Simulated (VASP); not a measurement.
# BN (P6_3mc) in VASP: further runs, part 2 of 2

VASP 6.6.1. The steps go on from the part before.

## 3. G0W0 quasiparticle levels, r2SCAN

File POSCAR:

```
BN
1.0
    2.5439500013      0.0000000000      0.0000000000
   -1.2719750007      2.2031253271      0.0000000000
    0.0000000000      0.0000000000      4.2078153363
B N
2 2
Direct
    0.3333333333      0.6666666667      0.0002034648
    0.6666666667      0.3333333333      0.5002034648
    0.3333333333      0.6666666667      0.3747965352
    0.6666666667      0.3333333333      0.8747965352
```

File INCAR.step1:

```
SYSTEM = BN
  PREC = Accurate
  ENCUT = 500
  EDIFF = 1E-8
  ISMEAR = 0
  SIGMA = 0.01
  LREAL = .False.
  LASPH = .True.
  NELM = 60
  ALGO = Normal
  LWAVE = .True.
  LCHARG = .False.
  METAGGA = R2SCAN
  LMIXTAU = .True.
```

File INCAR.step2:

```
SYSTEM = BN
  PREC = Accurate
  ENCUT = 500
  EDIFF = 1E-8
  ISMEAR = 0
  SIGMA = 0.01
  LREAL = .False.
  LASPH = .True.
  NELM = 1
  ALGO = Exact
  LWAVE = .True.
  LCHARG = .False.
  METAGGA = R2SCAN
  LMIXTAU = .True.
  NBANDS = 38
  LOPTICS = .True.
  ISTART = 1
```

File INCAR.step3:

```
SYSTEM = BN
  PREC = Accurate
  ENCUT = 500
  EDIFF = 1E-8
  ISMEAR = 0
  SIGMA = 0.01
  LREAL = .False.
  LASPH = .True.
  ALGO = EVGW0
  LWAVE = .False.
  LCHARG = .False.
  METAGGA = R2SCAN
  LMIXTAU = .True.
  NELMGW = 1
  NBANDS = 38
  ENCUTGW = 60.0
  NOMEGA = 48
  PRECFOCK = Fast
  ISTART = 1
  NBANDSGW = 16
```

File KPOINTS:

```
regular mesh
0
Gamma
  6 6 2
  0 0 0
```

Potentials or basis: VASP PAW PBE potentials, release 64 (B_GW, N_GW).

Command:

```console
$ cat potpaw_PBE.64/B_GW/POTCAR potpaw_PBE.64/N_GW/POTCAR > POTCAR
$ cp INCAR.step1 INCAR
$ mpirun -np 1 vasp_std > vasp.out
$ cp INCAR.step2 INCAR
$ mpirun -np 1 vasp_std > vasp.out
$ cp INCAR.step3 INCAR
$ mpirun -np 1 vasp_std > vasp.out
```

OUTCAR:

```text
SYSTEM = BN
   PREC = Accurate
   ENCUT = 500
   EDIFF = 1E-8
   ISMEAR = 0
   LREAL = .False.
   LASPH = .True.
   METAGGA = R2SCAN
   NELMGW = 1
   ENCUTGW = 60.0
   PRECFOCK = Fast
   ISTART = 1

 ion  position               nearest neighbor table
   1  0.333  0.667  0.000-   4 1.56   4 1.56   4 1.56   3 1.58
   2  0.667  0.333  0.500-   3 1.56   3 1.56   3 1.56   4 1.58
   3  0.333  0.667  0.375-   2 1.56   2 1.56   2 1.56   1 1.58
   4  0.667  0.333  0.875-   1 1.56   1 1.56   1 1.56   2 1.58

  LATTYP: Found a hexagonal cell.
 ALAT       =     2.5439500013
 C/A-ratio  =     1.6540479703

  Lattice vectors:

 A1 = (   2.5439500013,   0.0000000000,   0.0000000000)
 A2 = (  -1.2719750007,   2.2031253271,   0.0000000000)
 A3 = (   0.0000000000,   0.0000000000,   4.2078153363)

Analysis of symmetry for initial positions (statically):
=====================================================================
 Subroutine PRICEL returns:
 Original cell was already a primitive cell.

 Routine SETGRP: Setting up the symmetry group for a
 hexagonal supercell.

 Subroutine GETGRP returns: Found 12 space group operations
 (whereof  6 operations were pure point group operations)
 out of a pool of 24 trial point group operations.

The static configuration has the point symmetry C_3v.
 The point group associated with its full space group is C_6v.

Analysis of symmetry for dynamics (positions and initial velocities):
=====================================================================
 Subroutine PRICEL returns:
 Original cell was already a primitive cell.

 Routine SETGRP: Setting up the symmetry group for a
 hexagonal supercell.

 Subroutine GETGRP returns: Found 12 space group operations
 (whereof  6 operations were pure point group operations)
[... 94 lines left out ...]
   ENCUT  =  500.0 eV  36.75 Ry    6.06 a.u.   4.64  4.64  7.67*2*pi/ulx,y,z
   NELM   =     60;   NELMIN=  2; NELMDL=  0     # of ELM steps
   EDIFF  = 0.1E-07   stopping-criterion for ELM
   LREAL  =      F    real-space projection
   EDIFFG = 0.1E-06   stopping-criterion for IOM
   NSW    =      0    number of steps for IOM
   IBRION =     -1    ionic relax: 0-MD 1-quasi-New 2-CG
   NFREE  =      0    steps in history (QN), initial steepest desc. (CG)
   ISIF   =      0    stress and relaxation
   ISYM   =      3    0-nonsym 1-usesym 2-fastsym
   POTIM  = 0.5000    time-step for ionic-motion
   TEBEG  =    0.0;   TEEND  =   0.0 temperature during run
   PSTRESS=    0.0 pullay stress
   NELECT =      16.0000    total number of electrons
   NUPDOWN=      -1.0000    fix difference up-down
   EMIN   =  10.00;   EMAX   =-10.00  energy-range for DOS
   EFERMI =   0.00;   METHOD = LEGACY
   ISMEAR =     0;   SIGMA  =   0.01  broadening in eV -4-tet -1-fermi 0-gaus
   EFERMI_NEDOS =   21; number of points for ismear=-14 and -15
   IALGO  =     38    algorithm
   IMIX   =      4    mixing-type and parameters
     AMIX     =   0.40;   BMIX     =  1.00
     AMIX_MAG =   1.60;   BMIX_MAG =  1.00
  volume/ion in A,a.u.               =       5.90        39.79
  Fermi-wavevector in a.u.,A,eV,Ry     =   1.438512  2.718393 28.154745  2.069315
  Thomas-Fermi vector in A             =   2.557470
   LORBIT       =      0    0 simple, 1 ext, 2 COOP (PROOUT), +10 PAW based schemes
   METAGGA = R2SCAN    functional components
   LHFCALC =     T    Hartree Fock is set to
   PRECFOCK=fast      Normal, Fast or Accurate (Low or Medium for compatibility)
   ENCUT4O =  -1.0   cutoff for four orbital integrals eV
   NKREDX  =     1    reduce k-point grid by
   NKREDY  =     1    reduce k-point grid by
   NKREDZ  =     1    reduce k-point grid by
   AEXX    =    1.0000 exact exchange contribution
   HFSCREEN=    0.0000 screening length (either q_TF or 0.3 A-1)
   HFSCREENC=   0.0000 screening length for correlation (either q_TF or 0.3 A-1)
   ENCUTFOCK=  -1.0 apply spherical cutoff to Coloumb kernel
   IVDW    =     0    specifies the selected vdW correction
   LEPSILON=     F    determine dielectric tensor
   LRPA    =     F    only Hartree local field effects (RPA)
   LRPAFORCE           =     F    calculate RPA forces
   ENCUTGW             =  60.0    cutoff for response function in eV
   ENCUTGWSOFT         =  48.0    soft cutoff for Coulomb kernel in GW response function in eV
   ENCUTLF             =  -1.0    cutoff for local field effects
   NELMGW              =     1    number of iterations in solving QP/BSE equation
   NELMHF              =     1    number of iterations in the inner HF iteration
   NKREDLFX            =     1    NKREDLFY  =   1   NKREDLFZ  =   1
 non-spin polarized calculation
 Gauss-broadening in eV      SIGMA  =   0.01
  energy-cutoff  :      500.00
  volume of cell :       23.58
 maximum number of plane-waves:       608
 NGX is ok and might be reduce to    20
  NGX = 12; NGY = 12; NGZ = 20
   NGX =  9   NGY =  9   NGZ = 15
 maximum number of plane-waves:        30
 NGX is ok and might be reduce to    10

 QP shifts <psi_nk| G(iteration)W_0 |psi_nk>: iteration 1
 for sc-GW calculations column KS-energies equals QP-energies in previous step
 and V_xc(KS)=  KS-energies - (<T + V_ion + V_H > + <T+V_H+V_ion>^1  + <V_x>^1)

 k-point   1 :       0.0000    0.0000    0.0000
  band No.  KS-energies  QP-energies   sigma(KS)   V_xc(KS)     V^pw_x(r,r')   Z            occupation Imag(sigma)

      1     -14.0359     -14.7756     -17.8384     -16.8947     -26.6656       0.7838       2.0000       1.4790
      2      -9.7885     -10.3226     -18.8421     -18.1489     -26.9194       0.7704       2.0000       0.8734
      3      -3.8759      -4.6753     -16.1359     -15.1079     -21.7496       0.7776       2.0000       0.2956
      4       5.2636       5.1020     -17.9123     -17.7186     -21.6981       0.8343       2.0000       0.1058
      5       5.2636       5.1020     -17.9123     -17.7186     -21.6981       0.8343       2.0000       0.1058
      6       7.2110       7.2294     -18.4125     -18.4344     -21.9304       0.8411       2.0000       0.0944
[... 255 lines left out ...]
      2      -8.4548      -8.9497     -19.2486     -18.6016     -27.0189       0.7648       2.0000       0.6939
      3      -1.7823      -2.4961     -16.8536     -15.9547     -22.1741       0.7941       2.0000       0.2258
      4      -1.7823      -2.4961     -16.8536     -15.9547     -22.1741       0.7941       2.0000       0.2258
      5      -0.5250      -1.2181     -16.2825     -15.4266     -20.8804       0.8098       2.0000       0.1827
      6      -0.5250      -1.2181     -16.2825     -15.4266     -20.8804       0.8098       2.0000       0.1827
[... 8 lines left out ...]
     15      25.3603      27.3077     -12.8907     -15.3290      -6.9200       0.7986       0.0000      -0.2492
     16      25.3603      27.3077     -12.8907     -15.3290      -6.9200       0.7986       0.0000      -0.2492
```

OUTCAR.step1:

```text
SYSTEM = BN
   PREC = Accurate
   ENCUT = 500
   EDIFF = 1E-8
   ISMEAR = 0
   LREAL = .False.
   LASPH = .True.
   NELM = 60
[... 427 lines left out ...]
      1.27198      0.73438      2.10476        -0.000000      0.000000     -0.048026
     -0.00000      1.46875      1.57707         0.000000     -0.000000      0.048026
      1.27198      0.73438      3.68098         0.000000      0.000000      0.048026
 -----------------------------------------------------------------------------------
    total drift:                               -0.000000      0.000000     -0.000673

  FREE ENERGIE OF THE ION-ELECTRON SYSTEM (eV)
  ---------------------------------------------------
  free  energy   TOTEN  =       -38.2380901082 eV

  energy  without entropy=      -38.2380901082  energy(sigma->0) =      -38.23809011
```

It took 3 min on 1 thread of Intel Xeon 8259CL, shared host; peak memory 0.25 GiB.

Results:

| Property | Result |
| --- | --- |
| Band gap on the k mesh, mean-field level | 5.73 eV, indirect (least direct gap 9.00 eV) |
| Quasiparticle gap | 6.52 eV |
| Least direct quasiparticle gap | 10.26 eV |

Caveat: the k points lie up to 0.75 Å⁻¹ apart; bands, screening cutoff and mesh are small and nothing is extrapolated, so the quasiparticle values aren't converged.
